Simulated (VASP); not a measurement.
# Au in VASP: a series of runs

Runs on Au. Level: LDA. Tasks: relaxation of the atoms, single point.

Everything below comes from runs of VASP 6.6.1. Logs are shortened: lines on timing, memory, paths and dates and some standing lists are left out, and cuts for length are marked.

## 1. The cell of the first run

The cell holds a slab with vacuum, 2 atoms: a = 2.863 Å, b = 2.863 Å, c = 18.024 Å, α = 90.00°, β = 90.00°, γ = 90.00°.

## 2. Relaxation of the atoms, LDA

The input, INCAR:

```
  ALGO = Normal
  DIPOL = 0.5 0.5 0.500
  EDIFF = 1E-7
  EDIFFG = -0.01
  ENCUT = 520
  GGA = CA
  IBRION = 2
  IDIPOL = 3
  ISIF = 2
  ISMEAR = -1
  LASPH = True
  LCHARG = False
  LDIPOL = True
  LREAL = False
  LWAVE = False
  NELM = 100
  NSW = 60
  PREC = Accurate
  SIGMA = 0.08
```

The input, KPOINTS:

```
k-points
0
Gamma
  14 14 1
```

The input, POSCAR:

```
Au
1.0
    2.8625268927      0.0000000000      0.0000000000
    0.0000000000      2.8625268927      0.0000000000
    0.0000000000      0.0000000000     18.0241000000
Au
2
Direct
    0.2500000000      0.2500000000      0.4438498406
    0.7500000000      0.7500000000      0.5561501594
```

Potentials or basis: VASP PAW LDA potentials, release 64 (Au).

The run is started by

```bash
$ cat potpaw_LDA.64/Au/POTCAR > POTCAR
$ mpirun -np 1 vasp_std > vasp.out
```

OUTCAR:

```text
EDIFF = 1E-7
   EDIFFG = -0.01
   ENCUT = 520
   GGA = CA
   IBRION = 2
   ISIF = 2
   ISMEAR = -1
   LASPH = True
   LREAL = False
   NELM = 100
   NSW = 60
   PREC = Accurate

 ion  position               nearest neighbor table
   1  0.250  0.250  0.444-   2 2.86   2 2.86   2 2.86   2 2.86
   2  0.750  0.750  0.556-   1 2.86   1 2.86   1 2.86   1 2.86

  LATTYP: Found a simple tetragonal cell.
 ALAT       =     2.8625268927
 C/A-ratio  =     6.2965696658

  Lattice vectors:

 A1 = (   2.8625268927,   0.0000000000,   0.0000000000)
 A2 = (   0.0000000000,   2.8625268927,   0.0000000000)
 A3 = (   0.0000000000,   0.0000000000,  18.0241000000)

Analysis of symmetry for initial positions (statically):
=====================================================================
 Subroutine PRICEL returns:
 Original cell was already a primitive cell.

 Routine SETGRP: Setting up the symmetry group for a
 simple tetragonal supercell.

 Subroutine GETGRP returns: Found 16 space group operations
 (whereof  4 operations were pure point group operations)
 out of a pool of 16 trial point group operations.

The static configuration has the point symmetry C_2h.
 The point group associated with its full space group is D_4h.

Analysis of symmetry for dynamics (positions and initial velocities):
=====================================================================
 Subroutine PRICEL returns:
 Original cell was already a primitive cell.

 Routine SETGRP: Setting up the symmetry group for a
 simple tetragonal supercell.

 Subroutine GETGRP returns: Found 16 space group operations
 (whereof  4 operations were pure point group operations)
 out of a pool of 16 trial point group operations.

The dynamic configuration has the point symmetry C_2h.
 The point group associated with its full space group is D_4h.

 Subroutine INISYM returns: Found 16 space group operations
 (whereof  4 operations are pure point group operations),
 and found     1 'primitive' translations

----------------------------------------------------------------------------------------

                                     Primitive cell

  volume of cell :     147.6906

  direct lattice vectors                    reciprocal lattice vectors
     2.862526893  0.000000000  0.000000000     0.349341696  0.000000000  0.000000000
     0.000000000  2.862526893  0.000000000     0.000000000  0.349341696  0.000000000
     0.000000000  0.000000000 18.024100000     0.000000000  0.000000000  0.055481272

  length of vectors
     2.862526893  2.862526893 18.024100000     0.349341696  0.349341696  0.055481272
[... 119 lines left out ...]

--------------------------------------- Ionic step        1  -------------------------------------------

 number of electron      22.0000004 magnetization

 Free energy of the ion-electron system (eV)
  ---------------------------------------------------
  ext. energy  EPLUGINS =         0.00000000
  ---------------------------------------------------
  free energy    TOTEN  =        -7.47046097 eV

  energy without entropy =       -7.45607644  energy(sigma->0) =       -7.46326871

------------------------ aborting loop because EDIFF is reached ----------------------------------------

  FORCE on cell =-STRESS in cart. coord.  units (eV):
  Direction    XX          YY          ZZ          XY          YZ          ZX
  --------------------------------------------------------------------------------------
  -------------------------------------------------------------------------------------
  Total       -3.6645726     -3.6645726     -0.5403062      0.0000000     -0.0000000      0.0000000
  in kB      -39.7540306    -39.7540306     -5.8613524      0.0000000     -0.0000000      0.0000000
  external PRESSURE =     -28.4564712 kB  Pullay stress =       0.0000000 kB
[... 53 lines left out ...]
  FREE ENERGIE OF THE ION-ELECTRON SYSTEM (eV)
  ---------------------------------------------------
  free  energy   TOTEN  =        -7.4753474302 eV

  energy  without entropy=       -7.4609866264  energy(sigma->0) =       -7.46816703

 dipolmoment           0.000000      0.000000      0.000000 electrons x Angstroem

--------------------------------------- Ionic step        3  -------------------------------------------

 number of electron      22.0000005 magnetization

 dipolmoment           0.000000      0.000000     -0.000000 electrons x Angstroem

 Free energy of the ion-electron system (eV)
  ---------------------------------------------------
  ext. energy  EPLUGINS =         0.00000000
  ---------------------------------------------------
  free energy    TOTEN  =        -7.47744020 eV

  energy without entropy =       -7.46319736  energy(sigma->0) =       -7.47031878

 E-fermi :  -2.3421     XC(G=0):  -3.9718

 val. band max:       -2.3668060548   @ k =   0.4286   0.2143   0.0000
 cond. band min:      -2.3012317313   @ k =   0.2857   0.0714   0.0000
 fundamental gap:      0.0655743235
 Fermi energy:        -2.3420768885

 k-point     1 :       0.0000    0.0000    0.0000
  band No.  band energies     occupation
      1     -10.2745      2.00000
      2      -8.4122      2.00000
      3      -8.1671      2.00000
      4      -6.9308      2.00000
      5      -5.7143      2.00000
      6      -5.7143      2.00000
      7      -5.2921      2.00000
      8      -4.5509      2.00000
      9      -4.0578      2.00000
     10      -3.9380      2.00000
     11      -3.9380      2.00000
     12      -3.8298      2.00000
     13      -0.5997      0.00000
     14       3.1611      0.00000
[... 401 lines left out ...]
      2      -7.4605      2.00000
      3      -6.9795      2.00000
      4      -6.7134      2.00000
      5      -5.9806      2.00000
      6      -5.7162      2.00000
      7      -5.2518      2.00000
      8      -4.7621      2.00000
      9      -4.6157      2.00000
     10      -4.2224      2.00000
     11      -3.5473      2.00000
     12      -0.5642      0.00000
     13       2.9330      0.00000
     14       3.8040      0.00000
     15       6.0793      0.00000

 [... further k-points ...]

------------------------ aborting loop because EDIFF is reached ----------------------------------------

 vacuum level on the upper side and lower side of the slab       (xc-potential included)        -0.114        -0.114

  FORCE on cell =-STRESS in cart. coord.  units (eV):
  Direction    XX          YY          ZZ          XY          YZ          ZX
  --------------------------------------------------------------------------------------
  -------------------------------------------------------------------------------------
  Total       -3.1846103     -3.1846103     -0.0341182      0.0000000      0.0000000     -0.0000000
  in kB      -34.5473019    -34.5473019     -0.3701207      0.0000000      0.0000000     -0.0000000
  external PRESSURE =     -23.1549082 kB  Pullay stress =       0.0000000 kB
[... 17 lines left out ...]
  FREE ENERGIE OF THE ION-ELECTRON SYSTEM (eV)
  ---------------------------------------------------
  free  energy   TOTEN  =        -7.4774402022 eV

  energy  without entropy=       -7.4631973554  energy(sigma->0) =       -7.47031878

 reached required accuracy - stopping structural energy minimisation

 vacuum level on the upper side and lower side of the slab         3.358         3.358
```

OSZICAR:

```text
N       E                     dE             d eps       ncg     rms          rms(c)
DAV:   1     0.140867887348E+03    0.14087E+03   -0.88403E+03  1080   0.116E+03
DAV:   2    -0.307724239106E+01   -0.14395E+03   -0.13834E+03  1517   0.220E+02
DAV:   3    -0.797577423160E+01   -0.48985E+01   -0.48478E+01  1206   0.472E+01
[... 30 lines left out ...]
DAV:   5    -0.747743961489E+01    0.25537E-04   -0.10356E-04  1249   0.621E-02    0.381E-03
DAV:   6    -0.747743969310E+01   -0.78211E-07   -0.60619E-06  1317   0.149E-02    0.105E-03
DAV:   7    -0.747743985483E+01   -0.16172E-06   -0.37842E-07  1191   0.365E-03    0.483E-04
DAV:   8    -0.747744012383E+01   -0.26900E-06   -0.37401E-08   841   0.116E-03    0.104E-04
DAV:   9    -0.747744020221E+01   -0.78383E-07   -0.51231E-09   897   0.438E-04
   3 F= -.74774402E+01 E0= -.74703188E+01  d E =-.697923E-02
```

It took 2.7 min on 1 thread of Intel Xeon (Emerald Rapids), shared host; peak memory 0.26 GiB.

Results:

* Free energy: -7.4774 eV
* Energy gained by relaxing: 3.5 meV/atom
* Ionic steps: 3
* Largest force after relaxing: 0.003 eV/Å
* Band gap on the k mesh: zero (bands 11 and 12 overlap by 5.20 eV)

Forces on the atoms (eV/Å):
```
Au   0.000  0.000  0.003
Au   0.000  0.000 -0.003
```

Step by step:
```
step  energy change (eV)  largest force (eV/Å)  pressure (GPa)
   1              0.0000                0.2541           -2.85
   2             -0.0049                0.1426           -2.61
   3             -0.0070                0.0033           -2.32
```

Final structure:
```yaml
crystal:
  lattice:
    - [2.86253, 0.00000, 0.00000]
    - [0.00000, 2.86253, 0.00000]
    - [0.00000, 0.00000, 18.02410]
  atoms:
    - { symbol: Au, position: [0.25000, 0.25000, 0.44531] }
    - { symbol: Au, position: [0.75000, 0.75000, 0.55469] }
```

Caveat: spin-orbit coupling is left out, which moves the levels of the heavy elements.

## 3. Single point, LDA

The input, INCAR:

```
SYSTEM = Au
PREC = Accurate
ENCUT = 400
EDIFF = 1E-6
ISMEAR = -1
SIGMA = 0.08
LREAL = .FALSE.
LASPH = .TRUE.
NELM = 120
ALGO = Normal
ISIF = 2
LWAVE = .FALSE.
LCHARG = .TRUE.
LDIPOL = .TRUE.
IDIPOL = 3
DIPOL = 0.5 0.5 0.500
LELF = .TRUE.
LVHAR = .TRUE.
LVACPOTAV = .TRUE.
NBANDS = 18
GGA_COMPAT = .FALSE.
NELMDL = -8
```

The input, KPOINTS:

```
Automatic mesh
0
G
  14 14 1
  0 0 0
```

POSCAR is that of step 2.

Potentials or basis: VASP PAW LDA potentials, release 64 (Au).

The run is started by

```bash
$ cat potpaw_LDA.64/Au/POTCAR > POTCAR
$ mpirun -np 1 vasp_std > vasp.out
```

Run time: 54 s. Hardware: 1 thread of Intel Xeon 8481C, shared host; peak memory 0.2 GiB.

It converged, with:

```
Free energy            : -7.4707 eV
Largest force          : 0.253 eV/Å
Band gap on the k mesh : zero (bands 11 and 12 overlap by 5.26 eV)
```

Forces on the atoms (eV/Å):
```
Au   0.000  0.000  0.253
Au   0.000  0.000 -0.253
```

Levels at points of the mesh, in eV from the Fermi level:
```
           k point  band 9  band 10  band 11  band 12  band 13  band 14
(0.00, 0.00, 0.00)   -1.71    -1.58    -1.58    -1.47     1.70     5.51
(0.50, 0.00, 0.00)   -1.77    -1.77     0.66     0.66     3.20     3.20
(0.50, 0.50, 0.00)   -0.84    -0.84     3.74     3.74     6.19     6.19
```

Caveat: spin-orbit coupling is left out, which moves the levels of the heavy elements.

The gap in the log of VASP goes by the Fermi energy; the results here count the filled bands.